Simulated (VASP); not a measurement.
Wanted: the native input for a VASP 6.6.1 run.

* Task: single point
* Functional: PBE
* Potentials or basis: VASP PAW PBE potentials, release 64 (As, Se)
* Cutoff: 500 eV
* k mesh: 3 × 3 × 3
* Occupations: gaussian, width 0.2 eV
* Spin: no spin polarisation
* Dipole correction: no
* Further INCAR settings: ALGO = Normal; EDIFF = 1e-06; NBANDS = 33

The structure of AsSe3 lies in POSCAR:

```
AsSe3
1.0
    5.4770399012      0.0000000000      0.0000000000
    0.0000000000      5.4770399012      0.0000000000
    0.0000000000      0.0000000000      5.4770399012
As Se
2 6
Direct
    0.0000000000      0.0000000000      0.0000000000
    0.5000000000      0.5000000000      0.5000000000
    0.2500000000      0.0000000000      0.5000000000
    0.7500000000      0.0000000000      0.5000000000
    0.0000000000      0.5000000000      0.2500000000
    0.0000000000      0.5000000000      0.7500000000
    0.5000000000      0.7500000000      0.0000000000
    0.5000000000      0.2500000000      0.0000000000
```

The cell was built from a structure type or drawn by symmetry, and may not be a known phase.

One way to write it, as run:

INCAR

```
ALGO     = Normal         # electronic algorithm
EDIFF    = 1E-6           # SCF threshold, eV
ENCUT    = 500            # plane-wave cutoff, eV
GGA      = PE             # functional
GGA_COMPAT= F            
ISIF     = 2              # what is computed and relaxed
ISMEAR   = 0              # smearing method
LASPH    = T              # aspherical terms in the spheres
LCHARG   = F              # write CHGCAR
LREAL    = F              # projectors in reciprocal space
LWAVE    = F              # write WAVECAR
NBANDS   = 33             # bands
NELM     = 120            # most SCF steps
PREC     = Accurate       # precision mode
SIGMA    = 0.2            # smearing width, eV
```

KPOINTS

```
k-points
0
Gamma
  3 3 3
```

Potentials or basis: VASP PAW PBE potentials, release 64 (As, Se).

Command:

```sh
$ cat potpaw_PBE.64/As/POTCAR potpaw_PBE.64/Se/POTCAR > POTCAR
$ mpirun -np 1 vasp_std > vasp.out
```

Results of the run:

```json
{"Pressure": "0.0 GPa", "Band gap on the k mesh": "zero (bands 23 and 24 overlap by 0.33 eV)"}
```

Caveat: the k points lie up to 0.38 Å⁻¹ apart.

Wall time 24 s on 1 thread of Intel(R) Xeon(R) Platinum 8488C (Sapphire Rapids) (shared host), peak memory 0.24 GiB.
